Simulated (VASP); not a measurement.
# WS2 in VASP: relaxation of the atoms with LDA

Aim: the relaxation of the atoms of WS2 with LDA.

Program: VASP 6.6.1. These are calculated values, not measurements. Logs are shortened: lines on timing, memory, paths and dates and some standing lists are left out, and cuts for length are marked.

### Step 1. The cell of the first run

The cell holds a sheet with vacuum, 3 atoms: a = 3.094 Å, b = 3.094 Å, c = 30.080 Å, α = 90.00°, β = 90.00°, γ = 120.00°.

### Step 2. Relaxation of the atoms, LDA

Input file INCAR:

```
SYSTEM = WS2
PREC     = Accurate       ! precision mode
ENCUT    = 450            ! plane-wave cutoff, eV
EDIFF    = 1E-7           ! SCF threshold, eV
ISMEAR   = 0              ! smearing method
SIGMA    = 0.02           ! smearing width, eV
LREAL    = .False.        ! projectors in reciprocal space
LASPH    = .True.         ! aspherical terms in the spheres
NELM     = 120            ! most SCF steps
ALGO     = Normal         ! electronic algorithm
ISIF     = 2              ! what is computed and relaxed
LWAVE    = .False.        ! write WAVECAR
LCHARG   = .False.        ! write CHGCAR
LDIPOL   = .True.       
IDIPOL   = 3            
DIPOL    = 0.5 0.5 0.351
GGA      = CA             ! functional
IBRION   = 2              ! ionic algorithm
NSW      = 100            ! ionic steps
EDIFFG   = -0.003         ! ionic threshold
GGA_COMPAT= .False.      
NELMIN   = 4            
NELMDL   = -8
```

Input file KPOINTS:

```
Automatic mesh
0
Gamma
  12 12 1
  0 0 0
```

Input file POSCAR:

```
WS2
1.0
    3.0942342288      0.0000000000      0.0000000000
   -1.5471171144      2.6796854474      0.0000000000
    0.0000000000      0.0000000000     30.0799999992
S W
2 1
Direct
    0.6666666667      0.3333333333      0.2995212019
    0.6666666667      0.3333333333      0.4032713513
    0.3333333333      0.6666666667      0.3513962766
```

Potentials or basis: VASP PAW LDA potentials, release 64 (S, W_sv).

Started as:

```console
cat potpaw_LDA.64/S/POTCAR potpaw_LDA.64/W_sv/POTCAR > POTCAR
mpirun -np 1 vasp_std > vasp.out
```

OUTCAR:

```text
SYSTEM = WS2
   PREC = Accurate
   ENCUT = 450
   EDIFF = 1E-7
   ISMEAR = 0
   LREAL = .False.
   LASPH = .True.
   NELM = 120
   ISIF = 2
   GGA = CA
   IBRION = 2
   NSW = 100
   EDIFFG = -0.003
   NELMIN = 4
   NELMDL = -8

 ion  position               nearest neighbor table
   1  0.667  0.333  0.300-   3 2.37   3 2.37   3 2.37
   2  0.667  0.333  0.403-   3 2.37   3 2.37   3 2.37
   3  0.333  0.667  0.351-   1 2.37   2 2.37   1 2.37   2 2.37   1 2.37   2 2.37

  LATTYP: Found a hexagonal cell.
 ALAT       =     3.0942342288
 C/A-ratio  =     9.7213067192

  Lattice vectors:

 A1 = (   3.0942342288,   0.0000000000,   0.0000000000)
 A2 = (  -1.5471171144,   2.6796854474,   0.0000000000)
 A3 = (   0.0000000000,   0.0000000000,  30.0799999992)

Analysis of symmetry for initial positions (statically):
=====================================================================
 Subroutine PRICEL returns:
 Original cell was already a primitive cell.

 Routine SETGRP: Setting up the symmetry group for a
 hexagonal supercell.

 Subroutine GETGRP returns: Found 12 space group operations
 (whereof  6 operations were pure point group operations)
 out of a pool of 24 trial point group operations.

The static configuration has the point symmetry C_3v.
 The point group associated with its full space group is D_3h.

Analysis of symmetry for dynamics (positions and initial velocities):
=====================================================================
 Subroutine PRICEL returns:
 Original cell was already a primitive cell.

 Routine SETGRP: Setting up the symmetry group for a
 hexagonal supercell.

 Subroutine GETGRP returns: Found 12 space group operations
 (whereof  6 operations were pure point group operations)
 out of a pool of 24 trial point group operations.

The dynamic configuration has the point symmetry C_3v.
 The point group associated with its full space group is D_3h.

 Subroutine INISYM returns: Found 12 space group operations
 (whereof  6 operations are pure point group operations),
 and found     1 'primitive' translations

----------------------------------------------------------------------------------------

                                     Primitive cell

  volume of cell :     249.4106

  direct lattice vectors                    reciprocal lattice vectors
     3.094234229  0.000000000  0.000000000     0.323181739  0.186589064  0.000000000
    -1.547117114  2.679685447  0.000000000     0.000000000  0.373178128  0.000000000
     0.000000000  0.000000000 30.079999999     0.000000000  0.000000000  0.033244681

  length of vectors
     3.094234229  3.094234229 30.079999999     0.373178128  0.373178128  0.033244681

  position of ions in fractional coordinates (direct lattice)
     0.666666667  0.333333333  0.299521202
     0.666666667  0.333333333  0.403271351
     0.333333333  0.666666667  0.351396277

  ion indices of the primitive-cell ions
   primitive index   ion index
                 1           1
                 2           2
                 3           3

----------------------------------------------------------------------------------------

 KPOINTS: Automatic mesh

Automatic generation of k-mesh.
 Grid dimensions read from file:
 generate k-points for:   12   12    1

 Generating k-lattice:

  Cartesian coordinates                     Fractional coordinates (reciprocal lattice)
     0.026931812  0.015549089  0.000000000     0.083333333  0.000000000  0.000000000
     0.000000000  0.031098177  0.000000000     0.000000000  0.083333333  0.000000000
     0.000000000  0.000000000  0.033244681     0.000000000  0.000000000  1.000000000

  Length of vectors
     0.031098177  0.031098177  0.033244681

  Shift w.r.t. Gamma in fractional coordinates (k-lattice)
     0.000000000  0.000000000  0.000000000

 Subroutine IBZKPT returns following result:
 ===========================================

 Found     19 irreducible k-points:

 Following reciprocal coordinates:
            Coordinates               Weight
  0.000000  0.000000  0.000000      1.000000
  0.083333 -0.000000  0.000000      6.000000
  0.166667 -0.000000  0.000000      6.000000
  0.250000 -0.000000  0.000000      6.000000
  0.333333 -0.000000  0.000000      6.000000
  0.416667 -0.000000  0.000000      6.000000
[... 11 lines left out ...]
  0.333333  0.250000  0.000000     12.000000
  0.333333  0.333333  0.000000      2.000000
   k-points           NKPTS =     19   k-points in BZ     NKDIM =     19   number of bands    NBANDS=     17
   number of dos      NEDOS =    301   number of ions     NIONS =      3
   total plane-waves  NPLWV = 120960
   dimension x,y,z NGX =    24 NGY =   24 NGZ =  210
   dimension x,y,z NGXF=    48 NGYF=   48 NGZF=  420
   ions per type =               2   1
   NGX,Y,Z   is equivalent  to a cutoff of  12.89, 12.89, 11.61 a.u.
   NGXF,Y,Z  is equivalent  to a cutoff of  25.79, 25.79, 23.21 a.u.
 SYSTEM =  WS2
   PREC   = accura    normal or accurate (medium, high low for compatibility)
   ISTART =      0    job   : 0-new  1-cont  2-samecut
   ICHARG =      2    charge: 1-file 2-atom 10-const
   ISPIN  =      1    spin polarized calculation?
   LNONCOLLINEAR =      F non collinear calculations
   LSORBIT =      F    spin-orbit coupling
   LASPH  =      T    aspherical Exc in radial PAW
   ENCUT  =  450.0 eV  33.07 Ry    5.75 a.u.   5.35  5.35 52.03*2*pi/ulx,y,z
   NELM   =    120;   NELMIN=  4; NELMDL= -8     # of ELM steps
   EDIFF  = 0.1E-06   stopping-criterion for ELM
   LREAL  =      F    real-space projection
   EDIFFG = -.3E-02   stopping-criterion for IOM
   NSW    =    100    number of steps for IOM
   IBRION =      2    ionic relax: 0-MD 1-quasi-New 2-CG
   NFREE  =      1    steps in history (QN), initial steepest desc. (CG)
   ISIF   =      2    stress and relaxation
   ISYM   =      2    0-nonsym 1-usesym 2-fastsym
   POTIM  = 0.5000    time-step for ionic-motion
   TEBEG  =    0.0;   TEEND  =   0.0 temperature during run
   PSTRESS=    0.0 pullay stress
   NELECT =      26.0000    total number of electrons
   NUPDOWN=      -1.0000    fix difference up-down
   EMIN   =  10.00;   EMAX   =-10.00  energy-range for DOS
   EFERMI =   0.00;   METHOD = LEGACY
   ISMEAR =     0;   SIGMA  =   0.02  broadening in eV -4-tet -1-fermi 0-gaus
   EFERMI_NEDOS =   21; number of points for ismear=-14 and -15
   IALGO  =     38    algorithm
   IMIX   =      4    mixing-type and parameters
     AMIX     =   0.40;   BMIX     =  1.00
     AMIX_MAG =   1.60;   BMIX_MAG =  1.00
  volume/ion in A,a.u.               =      83.14       561.04
  Fermi-wavevector in a.u.,A,eV,Ry     =   0.770479  1.455995  8.076941  0.593638
  Thomas-Fermi vector in A             =   1.871692
   LORBIT       =      0    0 simple, 1 ext, 2 COOP (PROOUT), +10 PAW based schemes
   GGA     = CA    functional components
   LHFCALC =     F    Hartree Fock is set to
   AEXX    =    0.0000 exact exchange contribution
   IVDW    =     0    specifies the selected vdW correction
   LEPSILON=     F    determine dielectric tensor
   LRPA    =     F    only Hartree local field effects (RPA)
 conjugate gradient relaxation of ions
 non-spin polarized calculation
 Gauss-broadening in eV      SIGMA  =   0.02
  energy-cutoff  :      450.00
  volume of cell :      249.41
 maximum number of plane-waves:      5457
 NGX is ok and might be reduce to    24
   NGX = 11   NGY = 11   NGZ =105

--------------------------------------- Ionic step        1  -------------------------------------------

 number of electron      26.0000002 magnetization

 Free energy of the ion-electron system (eV)
  ---------------------------------------------------
  ext. energy  EPLUGINS =         0.00000000
  ---------------------------------------------------
  free energy    TOTEN  =       -26.13473490 eV

  energy without entropy =      -26.13473490  energy(sigma->0) =      -26.13473490

------------------------ aborting loop because EDIFF is reached ----------------------------------------

  FORCE on cell =-STRESS in cart. coord.  units (eV):
  Direction    XX          YY          ZZ          XY          YZ          ZX
  --------------------------------------------------------------------------------------
  -------------------------------------------------------------------------------------
  Total        1.4694006      1.4694006      0.9197137      0.0000000      0.0000000      0.0000000
  in kB        9.4392165      9.4392165      5.9081080      0.0000000      0.0000000      0.0000000
  external PRESSURE =       8.2621803 kB  Pullay stress =       0.0000000 kB
[... 18 lines left out ...]
  FREE ENERGIE OF THE ION-ELECTRON SYSTEM (eV)
  ---------------------------------------------------
  free  energy   TOTEN  =       -26.1347348978 eV

  energy  without entropy=      -26.1347348978  energy(sigma->0) =      -26.13473490

 dipolmoment           0.000000      0.000000      0.000001 electrons x Angstroem

--------------------------------------- Ionic step        2  -------------------------------------------

 number of electron      26.0000001 magnetization

------------------------ aborting loop because EDIFF is reached ----------------------------------------
[... 32 lines left out ...]
--------------------------------------- Ionic step        3  -------------------------------------------

 number of electron      26.0000001 magnetization

 dipolmoment           0.000000      0.000000     -0.000000 electrons x Angstroem

 Free energy of the ion-electron system (eV)
  ---------------------------------------------------
  ext. energy  EPLUGINS =         0.00000000
  ---------------------------------------------------
  free energy    TOTEN  =       -26.13903980 eV

  energy without entropy =      -26.13903980  energy(sigma->0) =      -26.13903980

 E-fermi :  -3.0270     XC(G=0):  -2.7059

 val. band max:       -3.2107567448   @ k =   0.3333   0.3333   0.0000
 cond. band min:      -1.2594688542   @ k =   0.1667   0.1667   0.0000
 fundamental gap:      1.9512878906
 Fermi energy:        -3.0269955592

 k-point     1 :       0.0000    0.0000    0.0000
  band No.  band energies     occupation
      1     -76.6260      2.00000
      2     -41.2164      2.00000
      3     -40.9503      2.00000
      4     -40.9503      2.00000
      5     -18.2084      2.00000
      6     -16.4941      2.00000
[... 359 lines left out ...]
      6     -15.3714      2.00000
[... 9 lines left out ...]
     16       1.0576      0.00000
     17       2.8331      0.00000

------------------------ aborting loop because EDIFF is reached ----------------------------------------

 vacuum level on the upper side and lower side of the slab       (xc-potential included)        -0.074        -0.074

  FORCE on cell =-STRESS in cart. coord.  units (eV):
  Direction    XX          YY          ZZ          XY          YZ          ZX
  --------------------------------------------------------------------------------------
  -------------------------------------------------------------------------------------
  Total        1.1071732      1.1071732     -0.0298321      0.0000000      0.0000000      0.0000000
  in kB        7.1123205      7.1123205     -0.1916371      0.0000000      0.0000000      0.0000000
  external PRESSURE =       4.6776680 kB  Pullay stress =       0.0000000 kB
[... 18 lines left out ...]
  FREE ENERGIE OF THE ION-ELECTRON SYSTEM (eV)
  ---------------------------------------------------
  free  energy   TOTEN  =       -26.1390397962 eV

  energy  without entropy=      -26.1390397962  energy(sigma->0) =      -26.13903980

 reached required accuracy - stopping structural energy minimisation

 vacuum level on the upper side and lower side of the slab         2.608         2.608
```

Run time: 5.4 min. Hardware: 1 thread of Intel Xeon 8259CL, shared host; peak memory 0.31 GiB.

What came out:

```
Free energy               : -26.1390 eV
Energy gained by relaxing : 1.4 meV/atom
Ionic steps               : 3
Band gap on the k mesh    : 1.95 eV (least direct gap 2.16 eV)
```

Step by step:
```
step  energy change (eV)  largest force (eV/Å)  pressure (GPa)
   1              0.0000                0.3044            0.83
   2             -0.0043                0.0093            0.46
   3             -0.0043                0.0001            0.47
```

Final structure:
```
CELL_PARAMETERS angstrom
3.09423 0.00000 0.00000
-1.54712 2.67969 0.00000
0.00000 0.00000 30.08000
ATOMIC_POSITIONS crystal
S 0.66667 0.33333 0.29905
S 0.66667 0.33333 0.40374
W 0.33333 0.66667 0.35140
```

Caveat: spin-orbit coupling is left out, which moves the levels of the heavy elements.
